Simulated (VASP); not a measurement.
# Cs (Fm-3m) in VASP: notebook

The runs below take Cs through relaxation of cell and atoms, single point, with PBEsol.

All numbers are computed with VASP 6.6.1; they aren't measurements. Logs are shortened: lines on timing, memory, paths and dates and some standing lists are left out, and cuts for length are marked.

## (1) The cell of the first run

It takes space group Fm-3m (No. 225, cubic). Conventional cell: a = 5.868 Å, b = 5.868 Å, c = 5.868 Å, α = 90.00°, β = 90.00°, γ = 90.00°. Cs (site symmetry m-3m) has 12 Cs at 4.15 Å within 5.4 Å.

This isn't the form of Cs at room conditions, which is bcc.

## (2) Relaxation of cell and atoms, PBEsol, target pressure 4 GPa, at which the enthalpy is minimised

The input, INCAR:

```
SYSTEM = Cs
PREC     = Accurate       ! precision mode
ENCUT    = 500            ! plane-wave cutoff, eV
EDIFF    = 1E-7           ! SCF threshold, eV
ISMEAR   = 0              ! smearing method
SIGMA    = 0.1            ! smearing width, eV
LREAL    = .FALSE.        ! projectors in reciprocal space
LASPH    = .TRUE.         ! aspherical terms in the spheres
NELM     = 120            ! most SCF steps
ALGO     = Normal         ! electronic algorithm
ISIF     = 3              ! what is computed and relaxed
LWAVE    = .FALSE.        ! write WAVECAR
LCHARG   = .FALSE.        ! write CHGCAR
GGA      = PS             ! functional
IBRION   = 2              ! ionic algorithm
NSW      = 70             ! ionic steps
EDIFFG   = -0.004         ! ionic threshold
PSTRESS  = 40.0         
GGA_COMPAT= .FALSE.      
NELMIN   = 4
```

The input, KPOINTS:

```
Automatic mesh
0
G
  12 12 12
  0 0 0
```

The input, POSCAR:

```
Cs
1.0
    0.0000000000      2.9341186170      2.9341186170
    2.9341186170      0.0000000000      2.9341186170
    2.9341186170      2.9341186170      0.0000000000
Cs
1
Direct
    0.0000000000      0.0000000000      0.0000000000
```

Potentials or basis: VASP PAW PBE potentials, release 64 (Cs_sv).

Run with:

```
$ cat potpaw_PBE.64/Cs_sv/POTCAR > POTCAR
$ mpirun -np 1 vasp_std > vasp.out
```

OUTCAR:

```text
SYSTEM = Cs
   PREC = Accurate
   ENCUT = 500
   EDIFF = 1E-7
   ISMEAR = 0
   LREAL = .FALSE.
   LASPH = .TRUE.
   NELM = 120
   ISIF = 3
   GGA = PS
   IBRION = 2
   NSW = 70
   EDIFFG = -0.004
   PSTRESS = 40.0
   NELMIN = 4

 ion  position               nearest neighbor table
   1  0.000  0.000  0.000-

  LATTYP: Found a face centered cubic cell.
 ALAT       =     5.8682372340

  Lattice vectors:

 A1 = (   0.0000000000,   2.9341186170,   2.9341186170)
 A2 = (   2.9341186170,   0.0000000000,   2.9341186170)
 A3 = (   2.9341186170,   2.9341186170,   0.0000000000)

Analysis of symmetry for initial positions (statically):
=====================================================================
 Subroutine PRICEL returns:
 Original cell was already a primitive cell.

 Routine SETGRP: Setting up the symmetry group for a
 face centered cubic supercell.

 Subroutine GETGRP returns: Found 48 space group operations
 (whereof 48 operations were pure point group operations)
 out of a pool of 48 trial point group operations.

The static configuration has the point symmetry O_h .

Analysis of symmetry for dynamics (positions and initial velocities):
=====================================================================
 Subroutine PRICEL returns:
 Original cell was already a primitive cell.

 Routine SETGRP: Setting up the symmetry group for a
 face centered cubic supercell.

 Subroutine GETGRP returns: Found 48 space group operations
 (whereof 48 operations were pure point group operations)
 out of a pool of 48 trial point group operations.

The dynamic configuration has the point symmetry O_h .

 Subroutine INISYM returns: Found 48 space group operations
 (whereof 48 operations are pure point group operations),
 and found     1 'primitive' translations

----------------------------------------------------------------------------------------

                                     Primitive cell

  volume of cell :      50.5200

  direct lattice vectors                    reciprocal lattice vectors
     0.000000000  2.934118617  2.934118617    -0.170408925  0.170408925  0.170408925
     2.934118617  0.000000000  2.934118617     0.170408925 -0.170408925  0.170408925
     2.934118617  2.934118617  0.000000000     0.170408925  0.170408925 -0.170408925

  length of vectors
     4.149470342  4.149470342  4.149470342     0.295156917  0.295156917  0.295156917

  position of ions in fractional coordinates (direct lattice)
     0.000000000  0.000000000  0.000000000

  ion indices of the primitive-cell ions
   primitive index   ion index
                 1           1

----------------------------------------------------------------------------------------

 KPOINTS: Automatic mesh

Automatic generation of k-mesh.
 Grid dimensions read from file:
 generate k-points for:   12   12   12

 Generating k-lattice:

  Cartesian coordinates                     Fractional coordinates (reciprocal lattice)
    -0.014200744  0.014200744  0.014200744     0.083333333  0.000000000  0.000000000
     0.014200744 -0.014200744  0.014200744     0.000000000  0.083333333  0.000000000
     0.014200744  0.014200744 -0.014200744     0.000000000  0.000000000  0.083333333

  Length of vectors
     0.024596410  0.024596410  0.024596410

  Shift w.r.t. Gamma in fractional coordinates (k-lattice)
     0.000000000  0.000000000  0.000000000

 Subroutine IBZKPT returns following result:
 ===========================================

 Found     72 irreducible k-points:

 Following reciprocal coordinates:
            Coordinates               Weight
  0.000000  0.000000  0.000000      1.000000
  0.083333  0.000000  0.000000      8.000000
  0.166667  0.000000  0.000000      8.000000
  0.250000  0.000000  0.000000      8.000000
  0.333333  0.000000  0.000000      8.000000
  0.416667  0.000000  0.000000      8.000000
[... 16 lines left out ...]
  0.500000  0.166667  0.000000     24.000000
 -0.416667  0.166667  0.000000     24.000000
 [... further k-points ...]
   k-points           NKPTS =     72   k-points in BZ     NKDIM =     72   number of bands    NBANDS=      8
   number of dos      NEDOS =    301   number of ions     NIONS =      1
   total plane-waves  NPLWV =  27000
   dimension x,y,z NGX =    30 NGY =   30 NGZ =   30
   dimension x,y,z NGXF=    60 NGYF=   60 NGZF=   60
   ions per type =               1
   NGX,Y,Z   is equivalent  to a cutoff of  12.02, 12.02, 12.02 a.u.
   NGXF,Y,Z  is equivalent  to a cutoff of  24.04, 24.04, 24.04 a.u.
 SYSTEM =  Cs
   PREC   = accura    normal or accurate (medium, high low for compatibility)
   ISTART =      0    job   : 0-new  1-cont  2-samecut
   ICHARG =      2    charge: 1-file 2-atom 10-const
   ISPIN  =      1    spin polarized calculation?
   LNONCOLLINEAR =      F non collinear calculations
   LSORBIT =      F    spin-orbit coupling
   LASPH  =      T    aspherical Exc in radial PAW
   ENCUT  =  500.0 eV  36.75 Ry    6.06 a.u.   7.57  7.57  7.57*2*pi/ulx,y,z
   NELM   =    120;   NELMIN=  4; NELMDL= -5     # of ELM steps
   EDIFF  = 0.1E-06   stopping-criterion for ELM
   LREAL  =      F    real-space projection
   EDIFFG = -.4E-02   stopping-criterion for IOM
   NSW    =     70    number of steps for IOM
   IBRION =      2    ionic relax: 0-MD 1-quasi-New 2-CG
   NFREE  =      1    steps in history (QN), initial steepest desc. (CG)
   ISIF   =      3    stress and relaxation
   ISYM   =      2    0-nonsym 1-usesym 2-fastsym
   POTIM  = 0.5000    time-step for ionic-motion
   TEBEG  =    0.0;   TEEND  =   0.0 temperature during run
   PSTRESS=   40.0 pullay stress
   NELECT =       9.0000    total number of electrons
   NUPDOWN=      -1.0000    fix difference up-down
   EMIN   =  10.00;   EMAX   =-10.00  energy-range for DOS
   EFERMI =   0.00;   METHOD = LEGACY
   ISMEAR =     0;   SIGMA  =   0.10  broadening in eV -4-tet -1-fermi 0-gaus
   EFERMI_NEDOS =   21; number of points for ismear=-14 and -15
   IALGO  =     38    algorithm
   IMIX   =      4    mixing-type and parameters
     AMIX     =   0.40;   BMIX     =  1.00
     AMIX_MAG =   1.60;   BMIX_MAG =  1.00
  volume/ion in A,a.u.               =      50.52       340.93
  Fermi-wavevector in a.u.,A,eV,Ry     =   0.921159  1.740738 11.545008  0.848534
  Thomas-Fermi vector in A             =   2.046545
   LORBIT       =      0    0 simple, 1 ext, 2 COOP (PROOUT), +10 PAW based schemes
   GGA     = PS    functional components
   LHFCALC =     F    Hartree Fock is set to
   AEXX    =    0.0000 exact exchange contribution
   IVDW    =     0    specifies the selected vdW correction
   LEPSILON=     F    determine dielectric tensor
   LRPA    =     F    only Hartree local field effects (RPA)
 conjugate gradient relaxation of ions
 non-spin polarized calculation
 Gauss-broadening in eV      SIGMA  =   0.10
  energy-cutoff  :      500.00
  volume of cell :       50.52
 maximum number of plane-waves:      1303
   NGX = 15   NGY = 15   NGZ = 15

--------------------------------------- Ionic step        1  -------------------------------------------

 number of electron       8.9999999 magnetization

 Free energy of the ion-electron system (eV)
  ---------------------------------------------------
  ext. energy  EPLUGINS =         0.00000000
  ---------------------------------------------------
  free energy    TOTEN  =        -0.45873435 eV

  energy without entropy =       -0.44860679  energy(sigma->0) =       -0.45367057

------------------------ aborting loop because EDIFF is reached ----------------------------------------

  FORCE on cell =-STRESS in cart. coord.  units (eV):
  Direction    XX          YY          ZZ          XY          YZ          ZX
  --------------------------------------------------------------------------------------
  -------------------------------------------------------------------------------------
  Total        1.2673533      1.2673533      1.2673533      0.0000000     -0.0000000      0.0000000
  in kB       40.1925234     40.1925234     40.1925234      0.0000000     -0.0000000      0.0000000
  external PRESSURE =       0.1925234 kB  Pullay stress =      40.0000000 kB

 VOLUME and BASIS-vectors are now :
 -----------------------------------------------------------------------------
  energy-cutoff  :      500.00
  volume of cell :       50.52
      direct lattice vectors                 reciprocal lattice vectors
     0.000000000  2.934118617  2.934118617    -0.170408925  0.170408925  0.170408925
     2.934118617  0.000000000  2.934118617     0.170408925 -0.170408925  0.170408925
     2.934118617  2.934118617  0.000000000     0.170408925  0.170408925 -0.170408925

 POSITION                                       TOTAL-FORCE (eV/Angst)
 -----------------------------------------------------------------------------------
      0.00000      0.00000      0.00000         0.000000      0.000000      0.000000
 -----------------------------------------------------------------------------------
    total drift:                                0.000000     -0.000000     -0.000000

  FREE ENERGIE OF THE ION-ELECTRON SYSTEM (eV)
  ---------------------------------------------------
  free  energy   TOTEN  =        -0.4587343529 eV

  energy  without entropy=       -0.4486067911  energy(sigma->0) =       -0.45367057

  enthalpy is  TOTEN    =         0.8025482503 eV   P V=        1.2612826032

--------------------------------------- Ionic step        2  -------------------------------------------

 number of electron       8.9999999 magnetization

 Free energy of the ion-electron system (eV)
  ---------------------------------------------------
  ext. energy  EPLUGINS =         0.00000000
  ---------------------------------------------------
  free energy    TOTEN  =        -0.45984727 eV

  energy without entropy =       -0.44970293  energy(sigma->0) =       -0.45477510

 E-fermi :   3.3616     XC(G=0):  -8.1584

 val. band max:        3.3195239899   @ k =   0.5000   0.3333   0.0833
 cond. band min:       3.3671090405   @ k =   0.4167   0.1667   0.0000
 fundamental gap:      0.0475850506
 Fermi energy:         3.3615687053

 k-point     1 :       0.0000    0.0000    0.0000
  band No.  band energies     occupation
      1     -20.4975      2.00000
      2      -6.5537      2.00000
      3      -6.5537      2.00000
      4      -6.5537      2.00000
      5       1.2200      2.00000
      6       6.1797      0.00000
      7       6.1797      0.00000
      8       6.1797      0.00000

 k-point     2 :       0.0833    0.0000    0.0000
  band No.  band energies     occupation
      1     -20.4846      2.00000
      2      -6.6791      2.00000
      3      -6.5667      2.00000
      4      -6.5667      2.00000
      5       1.4198      2.00000
      6       5.9348      0.00000
      7       6.2637      0.00000
      8       6.2637      0.00000

 k-point     3 :       0.1667    0.0000    0.0000
  band No.  band energies     occupation
      1     -20.4487      2.00000
      2      -6.9988      2.00000
      3      -6.6016      2.00000
      4      -6.6016      2.00000
      5       1.9294      2.00000
      6       5.5058      0.00000
      7       6.4205      0.00000
      8       6.4205      0.00000
[... 210 lines left out ...]
 k-point    23 :       0.5000    0.1667    0.0000
  band No.  band energies     occupation
      1     -20.2801      2.00000
      2      -7.9379      2.00000
      3      -6.9946      2.00000
      4      -6.8301      2.00000
      5       3.4680      0.13223
      6       4.7554      0.00000
      7       5.9840      0.00000
      8       6.5294      0.00000

 k-point    24 :      -0.4167    0.1667    0.0000
  band No.  band energies     occupation
      1     -20.2766      2.00000
      2      -7.9512      2.00000
      3      -7.0471      2.00000
      4      -6.7965      2.00000
      5       3.5478      0.00845
      6       4.7664      0.00000
      7       6.1139      0.00000
      8       6.4232      0.00000

 [... further k-points ...]

------------------------ aborting loop because EDIFF is reached ----------------------------------------

  FORCE on cell =-STRESS in cart. coord.  units (eV):
  Direction    XX          YY          ZZ          XY          YZ          ZX
  --------------------------------------------------------------------------------------
  -------------------------------------------------------------------------------------
  Total        1.2663419      1.2663419      1.2663419     -0.0000000     -0.0000000     -0.0000000
  in kB       40.1251849     40.1251849     40.1251849     -0.0000000     -0.0000000     -0.0000000
  external PRESSURE =       0.1251849 kB  Pullay stress =      40.0000000 kB

 VOLUME and BASIS-vectors are now :
 -----------------------------------------------------------------------------
  energy-cutoff  :      500.00
  volume of cell :       50.56
      direct lattice vectors                 reciprocal lattice vectors
     0.000000000  2.934977917  2.934977917    -0.170359033  0.170359033  0.170359033
     2.934977917  0.000000000  2.934977917     0.170359033 -0.170359033  0.170359033
     2.934977917  2.934977917  0.000000000     0.170359033  0.170359033 -0.170359033

 POSITION                                       TOTAL-FORCE (eV/Angst)
 -----------------------------------------------------------------------------------
      0.00000      0.00000      0.00000         0.000000      0.000000     -0.000000
 -----------------------------------------------------------------------------------
    total drift:                               -0.000000     -0.000000     -0.000000

  FREE ENERGIE OF THE ION-ELECTRON SYSTEM (eV)
  ---------------------------------------------------
  free  energy   TOTEN  =        -0.4598472728 eV

  energy  without entropy=       -0.4497029278  energy(sigma->0) =       -0.45477510

  enthalpy is  TOTEN    =         0.8025438108 eV   P V=        1.2623910836

 reached required accuracy - stopping structural energy minimisation
```

Wall time 40 s (1 thread of Intel Xeon 8481C, shared host); peak memory 0.18 GiB.

Results:

- Free energy: -0.4598 eV
- Relaxed volume: 50.56 Å³/atom
- Relaxed cell: a = 4.151 Å, b = 4.151 Å, c = 4.151 Å, α = 60.00°, β = 60.00°, γ = 60.00°
- Space group after relaxing (to 0.1 Å): Fm-3m (No. 225)
- Energy change on relaxing (the run minimises the enthalpy): -1.1 meV/atom
- Ionic steps: 2
- Pressure after relaxing: 4.0 GPa
- Band gap on the k mesh: zero (an odd number of electrons rules out a gap without spin polarisation)

Step by step:
| step | energy change (eV) | largest force (eV/Å) | pressure (GPa) | volume (Å³) |
| --- | --- | --- | --- | --- |
| 1 | 0.0000 | 0.0000 | 4.02 | 50.52 |
| 2 | -0.0011 | 0.0000 | 4.01 | 50.56 |

Final structure:
```yaml
crystal:
  lattice:
    - [0.00000, 2.93498, 2.93498]
    - [2.93498, 0.00000, 2.93498]
    - [2.93498, 2.93498, 0.00000]
  atoms:
    - { symbol: Cs, position: [0.00000, 0.00000, 0.00000] }
```

Caveat: the cell is relaxed towards a set pressure, so the run minimises the enthalpy, not the energy; the PAW data sets were made with another functional, which shifts forces and pressure a little; spin-orbit coupling is left out, which moves the levels of the heavy elements.

## (3) Single point, PBEsol

The input, INCAR:

```
SYSTEM = Cs
PREC = Accurate
ENCUT = 500
EDIFF = 1E-6
ISMEAR = 0
SIGMA = 0.1
LREAL = .FALSE.
LASPH = .TRUE.
NELM = 120
ALGO = Normal
ISIF = 2
LWAVE = .FALSE.
LCHARG = .TRUE.
GGA = PS
LELF = .TRUE.
LVHAR = .TRUE.
NBANDS = 10
GGA_COMPAT = .FALSE.
```

The input, KPOINTS:

```
regular mesh
0
G
  12 12 12
  0 0 0
```

POSCAR is that of step 2.

Potentials or basis: VASP PAW PBE potentials, release 64 (Cs_sv).

Run with:

```
$ cat potpaw_PBE.64/Cs_sv/POTCAR > POTCAR
$ mpirun -np 1 vasp_std > vasp.out
```

Wall time 12 s (1 thread of Intel Xeon 8481C, shared host); peak memory 0.18 GiB.

It converged, with:

| Property | Result |
| --- | --- |
| Free energy | -0.4587 eV |
| Pressure | 4.0 GPa |
| Band gap on the k mesh | zero (an odd number of electrons rules out a gap without spin polarisation) |

Levels at points of the mesh, in eV from the Fermi level:
| k point | band 1 | band 2 | band 3 | band 4 | band 5 | band 6 | band 7 | band 8 | band 9 | band 10 |
| --- | --- | --- | --- | --- | --- | --- | --- | --- | --- | --- |
| (0.00, 0.00, 0.00) | -23.86 | -9.91 | -9.91 | -9.91 | -2.14 | 2.82 | 2.82 | 2.82 | 5.19 | 5.19 |
| (0.50, 0.00, 0.00) | -23.66 | -11.45 | -10.10 | -10.10 | -0.47 | 2.52 | 2.52 | 2.86 | 6.34 | 7.09 |
| (0.50, 0.50, 0.00) | -23.59 | -11.32 | -10.45 | -10.45 | -0.82 | 0.07 | 4.40 | 7.16 | 7.55 | 7.55 |

Caveat: the cell stands under pressure; the PAW data sets were made with another functional, which shifts forces and pressure a little; spin-orbit coupling is left out, which moves the levels of the heavy elements.

The gap in the log of VASP goes by the Fermi energy; the results here count the filled bands.